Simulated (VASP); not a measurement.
# Ce (Fm-3m) in VASP: relaxation of cell and atoms with PBE+U

Aim: the relaxation of cell and atoms of Ce with PBE+U.

Program: VASP 6.6.1. These are calculated values, not measurements. Logs are shortened: lines on timing, memory, paths and dates and some standing lists are left out, and cuts for length are marked.

### Step 1. The cell of the first run

Symmetry: Fm-3m, No. 225, cubic system. Conventional cell: a = 5.212 Å, b = 5.212 Å, c = 5.212 Å, α = 90.00°, β = 90.00°, γ = 90.00°. Within 4.8 Å of Ce (site symmetry m-3m) lie 12 Ce at 3.69 Å.

### Step 2. Relaxation of cell and atoms, PBE+U, collinear spin, ferromagnetic start (35.40 Å³/atom)

POSCAR reads:

```
Ce
1.0
    0.0000000000      2.6061521568      2.6061521568
    2.6061521568      0.0000000000      2.6061521568
    2.6061521568      2.6061521568      0.0000000000
Ce
1
Direct
    0.0000000000      0.0000000000      0.0000000000
```

INCAR.step1 reads:

```
SYSTEM = Ce
  GGA = PE
  ISPIN = 2
  MAGMOM = 1
  LORBIT = 11
  LDAU = .True.
  LDAUTYPE = 2
  LDAUL = 3
  LDAUU = 7
  LDAUJ = 0
  ISMEAR = 1
  SIGMA = 0.05
  LWAVE = .False.
  LCHARG = .False.
  NSW = 80
  PREC = Accurate
  LASPH = .True.
  LREAL = .False.
  ALGO = Normal
  EDIFF = 1E-6
  NELM = 200
  GGA_COMPAT = .False.
  IBRION = 2
  ISIF = 3
  EDIFFG = -0.002
  NELMIN = 4
  ENCUT = 720
  LMAXMIX = 6
  KPAR = 2
  POTIM = 0.5
```

INCAR.step4 reads:

```
SYSTEM = Ce
  GGA = PE
  ISPIN = 2
  MAGMOM = 1
  LORBIT = 11
  LDAU = .True.
  LDAUTYPE = 2
  LDAUL = 3
  LDAUU = 7
  LDAUJ = 0
  ISMEAR = 1
  SIGMA = 0.05
  LWAVE = .False.
  LCHARG = .False.
  PREC = Accurate
  LASPH = .True.
  LREAL = .False.
  ALGO = Normal
  EDIFF = 1E-6
  NELM = 200
  GGA_COMPAT = .False.
  ISIF = 2
  ENCUT = 720
  LMAXMIX = 6
  KPAR = 2
```

KPOINTS reads:

```
Automatic mesh
0
Gamma
  10 10 10
  0 0 0
```

Potentials or basis: VASP PAW PBE potentials, release 64 (Ce).

On the command line:

```bash
> cat potpaw_PBE.64/Ce/POTCAR > POTCAR
> cp INCAR.step1 INCAR
> cp POSCAR.step1 POSCAR
> mpirun -np 2 vasp_std > vasp.out
> cp CONTCAR POSCAR
> mpirun -np 2 vasp_std > vasp.out
> cp CONTCAR POSCAR
> mpirun -np 2 vasp_std > vasp.out
> cp CONTCAR POSCAR
> cp INCAR.step4 INCAR
> mpirun -np 2 vasp_std > vasp.out
```

OUTCAR:

```text
SYSTEM = Ce
   GGA = PE
   ISPIN = 2
   LORBIT = 11
   ISMEAR = 1
   PREC = Accurate
   LASPH = .True.
   LREAL = .False.
   EDIFF = 1E-6
   NELM = 200
   ISIF = 2
   ENCUT = 720

 ion  position               nearest neighbor table
   1  0.000  0.000  0.000-

  LATTYP: Found a face centered cubic cell.
 ALAT       =     5.3146784407

  Lattice vectors:

 A1 = (   0.0000000000,   2.6573392204,   2.6573392204)
 A2 = (   2.6573392204,   0.0000000000,   2.6573392204)
 A3 = (   2.6573392204,   2.6573392204,   0.0000000000)

Analysis of symmetry for initial positions (statically):
=====================================================================
 Subroutine PRICEL returns:
 Original cell was already a primitive cell.

 Routine SETGRP: Setting up the symmetry group for a
 face centered cubic supercell.

 Subroutine GETGRP returns: Found 48 space group operations
 (whereof 48 operations were pure point group operations)
 out of a pool of 48 trial point group operations.

The static configuration has the point symmetry O_h .

Analysis of symmetry for dynamics (positions and initial velocities):
=====================================================================
 Subroutine PRICEL returns:
 Original cell was already a primitive cell.

 Routine SETGRP: Setting up the symmetry group for a
 face centered cubic supercell.

 Subroutine GETGRP returns: Found 48 space group operations
 (whereof 48 operations were pure point group operations)
 out of a pool of 48 trial point group operations.

The dynamic configuration has the point symmetry O_h .

Analysis of structural, dynamic, and magnetic symmetry:
=====================================================================
 Subroutine PRICEL returns:
 Original cell was already a primitive cell.

 Routine SETGRP: Setting up the symmetry group for a
 face centered cubic supercell.

 Subroutine GETGRP returns: Found 48 space group operations
 (whereof 48 operations were pure point group operations)
 out of a pool of 48 trial point group operations.

The overall configuration has the point symmetry O_h .

 Subroutine INISYM returns: Found 48 space group operations
 (whereof 48 operations are pure point group operations),
 and found     1 'primitive' translations

----------------------------------------------------------------------------------------

                                     Primitive cell

  volume of cell :      37.5293

  direct lattice vectors                    reciprocal lattice vectors
     0.000000000  2.657339220  2.657339220    -0.188158138  0.188158138  0.188158138
     2.657339220  0.000000000  2.657339220     0.188158138 -0.188158138  0.188158138
     2.657339220  2.657339220  0.000000000     0.188158138  0.188158138 -0.188158138

  length of vectors
     3.758045165  3.758045165  3.758045165     0.325899455  0.325899455  0.325899455

  position of ions in fractional coordinates (direct lattice)
     0.000000000  0.000000000  0.000000000

  ion indices of the primitive-cell ions
   primitive index   ion index
                 1           1

----------------------------------------------------------------------------------------

 KPOINTS: Automatic mesh

Automatic generation of k-mesh.
 Grid dimensions read from file:
 generate k-points for:   10   10   10

 Generating k-lattice:

  Cartesian coordinates                     Fractional coordinates (reciprocal lattice)
    -0.018815814  0.018815814  0.018815814     0.100000000  0.000000000  0.000000000
     0.018815814 -0.018815814  0.018815814     0.000000000  0.100000000  0.000000000
     0.018815814  0.018815814 -0.018815814     0.000000000  0.000000000  0.100000000

  Length of vectors
     0.032589946  0.032589946  0.032589946

  Shift w.r.t. Gamma in fractional coordinates (k-lattice)
     0.000000000  0.000000000  0.000000000

 Subroutine IBZKPT returns following result:
 ===========================================

 Found     47 irreducible k-points:

 Following reciprocal coordinates:
            Coordinates               Weight
  0.000000  0.000000  0.000000      1.000000
  0.100000  0.000000  0.000000      8.000000
  0.200000  0.000000  0.000000      8.000000
  0.300000  0.000000  0.000000      8.000000
  0.400000  0.000000  0.000000      8.000000
  0.500000  0.000000  0.000000      4.000000
[... 16 lines left out ...]
  0.300000  0.300000  0.000000      6.000000
  0.400000  0.300000  0.000000     24.000000
 [... further k-points ...]
   k-points           NKPTS =     47   k-points in BZ     NKDIM =     47   number of bands    NBANDS=     11
   number of dos      NEDOS =    301   number of ions     NIONS =      1
   total plane-waves  NPLWV =  46656
   dimension x,y,z NGX =    36 NGY =   36 NGZ =   36
   dimension x,y,z NGXF=    72 NGYF=   72 NGZF=   72
   ions per type =               1
   NGX,Y,Z   is equivalent  to a cutoff of  15.93, 15.93, 15.93 a.u.
   NGXF,Y,Z  is equivalent  to a cutoff of  31.85, 31.85, 31.85 a.u.
 SYSTEM =  Ce
   PREC   = accura    normal or accurate (medium, high low for compatibility)
   ISTART =      0    job   : 0-new  1-cont  2-samecut
   ICHARG =      2    charge: 1-file 2-atom 10-const
   ISPIN  =      2    spin polarized calculation?
   LNONCOLLINEAR =      F non collinear calculations
   LSORBIT =      F    spin-orbit coupling
   LASPH  =      T    aspherical Exc in radial PAW
   ENCUT  =  720.0 eV  52.92 Ry    7.27 a.u.   8.22  8.22  8.22*2*pi/ulx,y,z
   NELM   =    200;   NELMIN=  2; NELMDL=  0     # of ELM steps
   EDIFF  = 0.1E-05   stopping-criterion for ELM
   LREAL  =      F    real-space projection
   EDIFFG = 0.1E-04   stopping-criterion for IOM
   NSW    =      0    number of steps for IOM
   IBRION =     -1    ionic relax: 0-MD 1-quasi-New 2-CG
   NFREE  =      0    steps in history (QN), initial steepest desc. (CG)
   ISIF   =      2    stress and relaxation
   ISYM   =      2    0-nonsym 1-usesym 2-fastsym
   POTIM  = 0.5000    time-step for ionic-motion
   TEBEG  =    0.0;   TEEND  =   0.0 temperature during run

   SCALEE = 1.0000    scale energy and forces
   PSTRESS=    0.0 pullay stress
   NELECT =      12.0000    total number of electrons
   NUPDOWN=      -1.0000    fix difference up-down
   EMIN   =  10.00;   EMAX   =-10.00  energy-range for DOS
   EFERMI =   0.00;   METHOD = LEGACY
   ISMEAR =     1;   SIGMA  =   0.05  broadening in eV -4-tet -1-fermi 0-gaus
   EFERMI_NEDOS =   21; number of points for ismear=-14 and -15
   IALGO  =     38    algorithm
   IMIX   =      4    mixing-type and parameters
     AMIX     =   0.40;   BMIX     =  1.00
     AMIX_MAG =   1.60;   BMIX_MAG =  1.00
  volume/ion in A,a.u.               =      37.53       253.26
  Fermi-wavevector in a.u.,A,eV,Ry     =   1.119468  2.115487 17.050930  1.253208
  Thomas-Fermi vector in A             =   2.256107
   LORBIT       =     11    0 simple, 1 ext, 2 COOP (PROOUT), +10 PAW based schemes
 LDA+U is selected, type is set to LDAUTYPE =  2
   angular momentum for each species LDAUL =     3
   U (eV)           for each species LDAUU =   7.0
   J (eV)           for each species LDAUJ =   0.0
   GGA     = PE    functional components
   LHFCALC =     F    Hartree Fock is set to
   AEXX    =    0.0000 exact exchange contribution
   IVDW    =     0    specifies the selected vdW correction
   LEPSILON=     F    determine dielectric tensor
   LRPA    =     F    only Hartree local field effects (RPA)

   CSHIFT  =0.1000    complex shift for real part using Kramers Kronig

   OMEGAMAX=  -1.0    maximum frequency
 spin polarized calculation
 Methfessel and Paxton  Order N= 1 SIGMA  =   0.05
  energy-cutoff  :      720.00
  volume of cell :       37.53
 maximum number of plane-waves:      1676
 NGX is ok and might be reduce to    36

 number of electron      12.0000000 magnetization      -0.0218680

 number of electron      12.0000000 magnetization       0.3702989

 Free energy of the ion-electron system (eV)
  ---------------------------------------------------
  ext. energy  EPLUGINS =         0.00000000
  ---------------------------------------------------
  free energy    TOTEN  =        -3.17673815 eV

  energy without entropy =       -3.17634312  energy(sigma->0) =       -3.17660648

 E-fermi :   6.2152     XC(G=0):  -9.7627

 val. band max:        6.2111100579   @ k =  -0.4000   0.2000   0.1000
 cond. band min:       6.2237820906   @ k =  -0.3000   0.4000   0.2000
 fundamental gap:      0.0126720326
 Fermi energy:         6.2151723865

 spin component 1

 k-point     1 :       0.0000    0.0000    0.0000
  band No.  band energies     occupation
      1     -30.0532      1.00000
      2     -11.9475      1.00000
      3     -11.9475      1.00000
      4     -11.9475      1.00000
      5       2.6804      1.00000
      6       6.3877     -0.00001
      7       6.3877     -0.00001
      8       6.3877     -0.00001
      9       6.4462     -0.00000
     10       7.5486      0.00000
     11       7.5486      0.00000
[... 309 lines left out ...]
 k-point    24 :       0.4000    0.3000    0.0000
  band No.  band energies     occupation
      1     -29.9231      1.00000
      2     -12.6925      1.00000
      3     -12.2494      1.00000
      4     -12.2166      1.00000
      5       4.6391      1.00000
      6       5.1713      1.00000
      7       6.3396     -0.00122
      8       6.5394     -0.00000
      9       6.5404     -0.00000
     10       6.9243     -0.00000
     11       7.2461      0.00000

 [... further k-points ...]

 spin component 2

 k-point     1 :       0.0000    0.0000    0.0000
  band No.  band energies     occupation
      1     -29.9069      1.00000
      2     -11.8230      1.00000
      3     -11.8230      1.00000
      4     -11.8230      1.00000
      5       2.7822      1.00000
      6       6.2670     -0.02857
      7       7.3438      0.00000
      8       7.3438      0.00000
      9       7.3438      0.00000
     10       7.3823      0.00000
     11       7.3823      0.00000
[... 309 lines left out ...]
 k-point    24 :       0.4000    0.3000    0.0000
  band No.  band energies     occupation
      1     -29.7759      1.00000
      2     -12.5725      1.00000
      3     -12.1267      1.00000
      4     -12.0937      1.00000
      5       4.7571      1.00000
      6       5.2344      1.00000
      7       6.7418     -0.00000
      8       7.0920     -0.00000
      9       7.3865      0.00000
     10       7.4109      0.00000
     11       7.4301      0.00000

 [... further k-points ...]
[... 5 lines left out ...]
  --------------------------------------------------------------------------------------
  -------------------------------------------------------------------------------------
  Total       -1.8354016     -1.8354016     -1.8354016      0.0000000      0.0000000      0.0000000
  in kB      -78.3557202    -78.3557202    -78.3557202      0.0000000      0.0000000      0.0000000
  external PRESSURE =     -78.3557202 kB  Pullay stress =       0.0000000 kB

 VOLUME and BASIS-vectors are now :
 -----------------------------------------------------------------------------
  energy-cutoff  :      720.00
  volume of cell :       37.53
      direct lattice vectors                 reciprocal lattice vectors
     0.000000000  2.657339220  2.657339220    -0.188158138  0.188158138  0.188158138
     2.657339220  0.000000000  2.657339220     0.188158138 -0.188158138  0.188158138
     2.657339220  2.657339220  0.000000000     0.188158138  0.188158138 -0.188158138

 POSITION                                       TOTAL-FORCE (eV/Angst)
 -----------------------------------------------------------------------------------
      0.00000      0.00000      0.00000         0.000000      0.000000      0.000000
 -----------------------------------------------------------------------------------
    total drift:                               -0.000000      0.000000      0.000000

  FREE ENERGIE OF THE ION-ELECTRON SYSTEM (eV)
  ---------------------------------------------------
  free  energy   TOTEN  =        -3.1767381531 eV

  energy  without entropy=       -3.1763431202  energy(sigma->0) =       -3.17660648

 total charge

# of ion       s       p       d       f       tot
--------------------------------------------------
    1        2.065   5.653   1.116   0.584   9.417

 magnetization (x)

# of ion       s       p       d       f       tot
--------------------------------------------------
    1        0.002   0.000   0.033   0.265   0.300
```

Run time: 27 min. Hardware: 2 MPI ranks of Intel Xeon 6975P-C (Granite Rapids), shared host; peak memory 0.29 GiB.

Results:

```
Free energy                                           : -3.1767 eV
Relaxed volume                                        : 37.53 Å³/atom
Relaxed cell                                          : a = 3.758 Å, b = 3.758 Å, c = 3.758 Å, α = 60.00°, β = 60.00°, γ = 60.00°
Space group after relaxing (to 0.1 Å)                 : Fm-3m (No. 225)
Energy gained by relaxing                             : 1823.6 meV/atom
Ionic steps                                           : 35
Pressure after relaxing                               : -7.8 GPa
Net moment                                            : 0.37 μB per cell
Site moments                                          : Ce +0.30 μB
Valence electrons inside the program's atomic spheres : Ce 9.42
```

The path:
| step | energy change (eV) | largest force (eV/Å) | pressure (GPa) | volume (Å³) |
| --- | --- | --- | --- | --- |
| 1 | 0.0000 | 0.0000 | -6.25 | 35.40 |
| 2 | -0.2119 | 0.0000 | 2.61 | 28.79 |
| 3 | -0.2195 | 0.0000 | 1.66 | 29.35 |
| 4 | -0.2259 | 0.0000 | 0.08 | 30.39 |
| 5 | -0.2260 | 0.0000 | 0.04 | 30.49 |
| 6 | -0.2261 | 0.0000 | -0.07 | 30.58 |
| 7 | -0.2261 | 0.0000 | -0.04 | 30.58 |
| 8 | -0.2261 | 0.0000 | -0.03 | 30.58 |
| 9 | -0.2261 | 0.0000 | -0.03 | 30.58 |
| 10 | -0.2261 | 0.0000 | -0.03 | 30.58 |
| 11 | -0.2261 | 0.0000 | -0.03 | 30.58 |
| 12 | -0.2261 | 0.0000 | -0.03 | 30.58 |
| 13 | -0.2261 | 0.0000 | -0.03 | 30.58 |
| 14 | -0.2261 | 0.0000 | -0.03 | 30.58 |
| 15 | -0.2261 | 0.0000 | -0.03 | 30.58 |
| 16 | -0.2261 | 0.0000 | -0.03 | 30.57 |
| 17 | -0.2261 | 0.0000 | -0.02 | 30.57 |
| 18 | -0.2261 | 0.0000 | 0.00 | 30.56 |
| 19 | -1.7605 | 0.0000 | 4.70 | 32.94 |
| 20 | -1.8235 | 0.0000 | -0.13 | 37.76 |
| 21 | -1.8236 | 0.0000 | -0.03 | 37.59 |
| 22 | -1.8236 | 0.0000 | 0.05 | 37.49 |
| 23 | -1.8236 | 0.0000 | 0.04 | 37.49 |
| 24 | -1.8236 | 0.0000 | 0.04 | 37.49 |
| 25 | -1.8236 | 0.0000 | 0.04 | 37.49 |
| 26 | -1.8236 | 0.0000 | 0.04 | 37.49 |
| 27 | -1.8236 | 0.0000 | 0.04 | 37.49 |
| 28 | -1.8236 | 0.0000 | 0.04 | 37.49 |
| 29 | -1.8236 | 0.0000 | 0.04 | 37.49 |
| 30 | -1.8236 | 0.0000 | 0.04 | 37.49 |
| 31 | -1.8236 | 0.0000 | 0.04 | 37.49 |
| 32 | -1.8236 | 0.0000 | 0.04 | 37.50 |
| 33 | -1.8236 | 0.0000 | 0.04 | 37.50 |
| 34 | -1.8236 | 0.0000 | 0.02 | 37.51 |
| 35 | -1.8236 | 0.0000 | 0.01 | 37.53 |

Final structure:
```
Ce
1.0
     0.00000    2.65734    2.65734
     2.65734    0.00000    2.65734
     2.65734    2.65734    0.00000
Ce
1
Direct
  0.00000 0.00000 0.00000
```

Caveat: the magnetic or orbital state may not be the lowest; spin-orbit coupling is left out, which moves the levels of the heavy elements. PBE usually gives volumes a little too large and moduli too small.
